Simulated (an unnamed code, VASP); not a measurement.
## Two plane-wave programs on Be2ZnTe2Se

Contents of INCAR:

```
SYSTEM = Be2ZnTe2Se
PREC = Accurate
ENCUT = 600
EDIFF = 1E-7
ISMEAR = 0
SIGMA = 0.1
LREAL = .FALSE.
LASPH = .TRUE.
NELM = 60
ALGO = Normal
ISIF = 3
LWAVE = .FALSE.
LCHARG = .FALSE.
GGA = PE
IBRION = 2
NSW = 90
EDIFFG = -0.04
```

File KPOINTS:

```
Automatic mesh
0
G
  4 4 4
  0 0 0
```

Contents of POSCAR:

```
Be2ZnTe2Se
1.0
    4.3539183800      0.0000000000      0.0000000000
    0.0000000000      4.3539183800      0.0000000000
    0.0000000000      0.0000000000      6.9760470600
Be Zn Te Se
2 1 2 1
Direct
    0.5000000000      0.0000000000      0.9946200300
    0.0000000000      0.5000000000      0.9946200300
    0.0000000000      0.0000000000      0.6973040100
    0.5000000000      0.5000000000      0.8287479900
    0.0000000000      0.0000000000      0.1643839900
    0.5000000000      0.5000000000      0.3203240000
```

Input for the unnamed code:

```yaml
crystal:
  lattice:
    - [4.35391838, 0.0, 0.0]
    - [0.0, 4.35391838, 0.0]
    - [0.0, 0.0, 6.97604706]
  atoms:
    - { symbol: Be, position: [0.5, 0.0, 0.99462003] }
    - { symbol: Be, position: [0.0, 0.5, 0.99462003] }
    - { symbol: Zn, position: [0.0, 0.0, 0.69730401] }
    - { symbol: Te, position: [0.5, 0.5, 0.82874799] }
    - { symbol: Te, position: [0.0, 0.0, 0.16438399] }
    - { symbol: Se, position: [0.5, 0.5, 0.320324] }
basis:
  ecutwfc: 420
kpoints:
  mp_grid: { grid: [4, 4, 4] }
hamiltonian:
  xc: pbe
scf:
  occupations: { method: gaussian, width: 0.1 }
  lower_state_search: "off"
output:
  forces: true
  stress: true
  eigenvalues: true
relax:
  adjacent_minimum: "off"
  f_tol: 0.04
  max_steps: 70
  cell: { stress_tol: 0.4 }
```

Change from the starting cell: species swapped into the LaYMn2Si2 type (P4mm, No. 99).

Alike in both runs: task relaxation of cell and atoms; functional PBE; k mesh 4 × 4 × 4; occupations gaussian, width 0.1 eV; no spin polarisation.

|  | VASP | unnamed code |
| --- | --- | --- |
| version | VASP 6.6.1 | unnamed code |
| potentials or method | VASP PAW PBE potentials, release 64 (Be, Zn, Te, Se) | scalar-relativistic, plane waves, PAW |
| plane-wave cutoff (eV) | 600 | 420 |
| valence electrons in the cell | 34 | 64 |

```csv
,VASP,unnamed code,unnamed code less VASP
"gap on the k mesh at the Fermi level, each at its own relaxed structure (eV)",none,none,-
relaxed volume (Å³/atom),22.64,27.69,+5.047
relaxed length of the cell vector where the two differ most in proportion (Å),5.764,11.626,+5.8617
```

A gap of «none» marks a metal or a gap that the smearing closes. One of these differences is far larger than is usual between the two programs; its cause wasn't traced. VASP's potentials hold 34 valence electrons a cell and the unnamed code's 64, so a difference there can come from the potentials and not from the codes.

The k mesh is coarse, so the values compare programs but aren't converged. Neither program's run includes spin-orbit coupling.

Cost of the runs:

- unnamed code: 13 min of wall time on 1 thread of an AMD EPYC (Zen 3), started by `dft run input.yaml --threads 1 --pin off --max-ram 2560MiB --backend cpu --events-out ev --progress --plain --runs-dir out`.

Each time is that of a single run on a host shared with other jobs, which can slow it. The unnamed code's time covers its whole relaxation, of 31 steps. The unnamed code was a development build. These times show the scale of the cost.
